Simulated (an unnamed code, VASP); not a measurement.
**AlN in VASP and in the unnamed code**

```
CELL_PARAMETERS angstrom
4.37714 0.00000 0.00000
0.00000 -4.37714 0.00000
0.00000 0.00000 -4.37714
ATOMIC_POSITIONS crystal
Al 0.89823 0.05757 0.89823
Al 0.50000 0.50000 0.00000
Al 0.50000 0.00000 0.50000
Al 0.00000 0.50000 0.50000
N 0.75000 0.75000 0.75000
N 0.25000 0.25000 0.75000
N 0.25000 0.75000 0.25000
N 0.75000 0.25000 0.25000
```

Alike in both runs: task single point; functional PBEsol; k mesh 6 × 6 × 6; occupations gaussian, width 0.05 eV; no spin polarisation.

```csv
,VASP,unnamed code
version,VASP 6.6.1,unnamed code
potentials or method,"VASP PAW PBE potentials, release 64 (Al, N)","scalar-relativistic, plane waves, PAW"
plane-wave cutoff (eV),520,420
valence electrons in the cell,32,32
```

VASP gave:

```
gap on the k mesh at the Fermi level (eV)                     : none
pressure (GPa)                                                : 7.9
traceless stress, the component that is largest in VASP (GPa) : 7.39
rms of the force components (eV/Å)                            : 2.445
```

Q: What did the unnamed code give for the same quantities?

A: gap on the k mesh at the Fermi level (eV): none; pressure (GPa): 7.8; traceless stress, the component that is largest in VASP (GPa): 7.32; rms of the force components (eV/Å): 2.431.

VASP's potentials were made for PBE, not for PBEsol, and the unnamed code warns of the same on its side. Atom by atom the forces differ by 0.023 eV/Å (rms over components). A gap of «none» marks a metal or a gap that the smearing closes.

Cost of the runs:

|  | VASP | unnamed code |
| --- | --- | --- |
| wall time | not given | 12 s |
| run on | 1 core | 2 threads |
| processor | Intel Xeon Platinum 8375C (Ice Lake) | Intel Xeon at 2.5 GHz (Skylake/Cascade Lake) |
| launch command | `mpirun -np 1 vasp_std > vasp.out` | `dft run input.yaml --threads 2 --pin off --max-ram 4096MiB --backend cpu --events-out ev --progress --plain --runs-dir out` |

Each run was timed once on a host shared with other jobs, which can slow it. A time includes anything else that the run computed. The unnamed code was a development build.
